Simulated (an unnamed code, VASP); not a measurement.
## One calculation of LiHF2, two programs

The input INCAR:

```
SYSTEM = LiHF2
ALGO = Normal ; EDIFF = 1E-7
ENCUT = 520 ; GGA = CA
ISIF = 2 ; ISMEAR = -1
LASPH = .True. ; LCHARG = .False.
LREAL = .False. ; LWAVE = .False.
NBANDS = 17 ; NELM = 60
PREC = Accurate ; SIGMA = 0.03
```

File KPOINTS:

```
k-points
0
Gamma
  8 8 8
  0 0 0
```

POSCAR

```
LiHF2
1.0
    1.4669835874      0.8469633691      4.3666887241
   -1.4669835874      0.8469633691      4.3666887241
    0.0000000000     -1.6939267382      4.3666887241
Li H F
1 1 2
Direct
    0.0000000000      0.0000000000      0.0000000000
    0.4934976410      0.4934976410      0.4934976410
    0.4198042390      0.4198042390      0.4198042390
    0.5866981200      0.5866981200      0.5866981200
```

Input for the unnamed code:

```yaml
crystal:
  lattice:
    - [1.4669835874, 0.8469633691, 4.3666887241]
    - [-1.4669835874, 0.8469633691, 4.3666887241]
    - [0.0, -1.6939267382, 4.3666887241]
  atoms:
    - { symbol: Li, position: [0.0, 0.0, 0.0] }
    - { symbol: H, position: [0.493497641, 0.493497641, 0.493497641] }
    - { symbol: F, position: [0.419804239, 0.419804239, 0.419804239] }
    - { symbol: F, position: [0.58669812, 0.58669812, 0.58669812] }
kpoints:
  mp_grid: { grid: [8, 8, 8] }
scf:
  occupations: { method: fermi_dirac, width: 0.03 }
hamiltonian:
  xc: lda
  pseudopotentials: { kind: paw }
output:
  forces: true
  stress: true
  eigenvalues: true
  populations: true
```

Change from the starting cell: shortest bond scaled by 0.85, PAW files.

Alike in both runs: task single point; functional LDA; k mesh 8 × 8 × 8; occupations fermi-dirac, width 0.03 eV; no spin polarisation.

|  | VASP | unnamed code |
| --- | --- | --- |
| version | VASP 6.6.1 | unnamed code |
| potentials or method | VASP PAW LDA potentials, release 64 (Li_sv, H, F) | PAW with the unnamed code's default frozen-core files, scalar-relativistic |
| plane-wave cutoff (eV) | 520 | 420 |
| valence electrons in the cell | 18 | 18 |

|  | VASP | unnamed code | unnamed code less VASP |
| --- | --- | --- | --- |
| gap on the k mesh at the Fermi level (eV) | 7.77 | 7.80 | +0.027 |
| rms of the force components (eV/Å) | 1.627 | 1.544 | -0.0825 |

LDA's correlation is that of Perdew and Zunger in VASP and of Perdew and Wang (1992) in the unnamed code. Atom by atom the forces differ by 0.085 eV/Å (rms over components).

Noted on VASP's run: the cutoff is short for stress, so the pressure is rough.

How long it took:

|  | unnamed code | VASP |
| --- | --- | --- |
| wall time | 6.2 s | not given |
| run on | 1 thread | 1 core |
| processor | Arm Neoverse N1 | Intel Xeon Platinum 8259CL (Skylake/Cascade Lake) |
| launch command | `dft run input.yaml --threads 1 --pin off --max-ram 3072MiB --backend cpu --events-out ev --progress --plain --runs-dir out` | `mpirun -np 1 vasp_std > vasp.out` |

Each run was timed once on a shared host, so it is rough. A time includes anything else that the run computed. The unnamed code was a development build. These times show the scale of the cost.
